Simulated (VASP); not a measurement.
Input of a VASP 6.6.1 run:

The input INCAR:

```
SYSTEM = Ga16CuN16
PREC = Accurate
ENCUT = 520
EDIFF = 1E-6
ISMEAR = -1
SIGMA = 0.01
LREAL = Auto
LASPH = .True.
NELM = 100
ALGO = Normal
ISIF = 2
LWAVE = .False.
LCHARG = .False.
GGA = PE
NELECT = 298.0
NBANDS = 172
```

KPOINTS

```
Automatic mesh
0
Gamma
  1 1 1
  0.25 0.25 0.25
```

The input POSCAR:

```
Ga16CuN16
1.0
    6.4372426900      0.0000000000      0.0000000000
   -3.2186213500      5.5748157000      0.0000000000
    0.0000000000      0.0000000000     10.4870679900
Ga N Cu
16 16 1
Direct
    0.3412218932      0.1676945123      0.2527557753
    0.1646649642      0.3307476156      0.5000020983
    0.3359128502      0.1664257708      0.7489121847
    0.1805855617      0.3643637941      0.9925454865
    0.3353899124      0.6650528375      0.2581904687
    0.1648098342      0.8362201104      0.4998286466
    0.3348324555      0.6660117930      0.7330003970
    0.1793677687      0.8199392134      0.9942031471
    0.8325436911      0.1679522787      0.2531248012
    0.6662340415      0.3344264816      0.5008130971
    0.8341063729      0.1665698114      0.7485244691
    0.6660489142      0.3337731864      1.0020239222
    0.8329689676      0.6594573162      0.2529523030
    0.6701772867      0.8362269267      0.5000211694
    0.8343477743      0.6647150685      0.7486257367
    0.6371080930      0.8195752552      0.9929386374
    0.3338488175      0.1678202564      0.4385058821
    0.1716696364      0.3369679109      0.1876862057
    0.3364293822      0.1705294042      0.9388021523
    0.1660667161      0.3292110625      0.6877080426
    0.3335738504      0.6674717516      0.4434670400
    0.1709674651      0.8295868866      0.1890421614
    0.3329123116      0.6692701967      0.9226799148
    0.1663968891      0.8347133341      0.6876331885
    0.8332160040      0.1678046505      0.4388381008
    0.6688314401      0.3319105240      0.1892763546
    0.8320586560      0.1696398681      0.9377490457
    0.6678003624      0.3328838297      0.6882872321
    0.8331793338      0.6670096735      0.4386267930
    0.6638004634      0.8289088373      0.1878450680
    0.8310356640      0.6643385538      0.9387186208
    0.6717950110      0.8348023057      0.6877523829
   -0.0008890149      0.0030696979      0.0696425350
```

Potentials or basis: VASP PAW PBE potentials, release 64 (Ga_d, N, Cu).

Command:

```bash
$ cat potpaw_PBE.64/Ga_d/POTCAR potpaw_PBE.64/N/POTCAR potpaw_PBE.64/Cu/POTCAR > POTCAR
$ mpirun -np 1 vasp_std > vasp.out
```

(1) Estimate the largest force.

Answers

(1) 1.978 eV/Å.

Caveat: the k points lie up to 0.56 Å⁻¹ apart; the cell carries a net charge on a neutralising background, which shifts energy and pressure.

The PBE single point behind this (33 atoms in its input) took 29 min of wall time on one MPI rank of AMD EPYC 7R43 (Zen 3). The host was shared, so the time is rough.
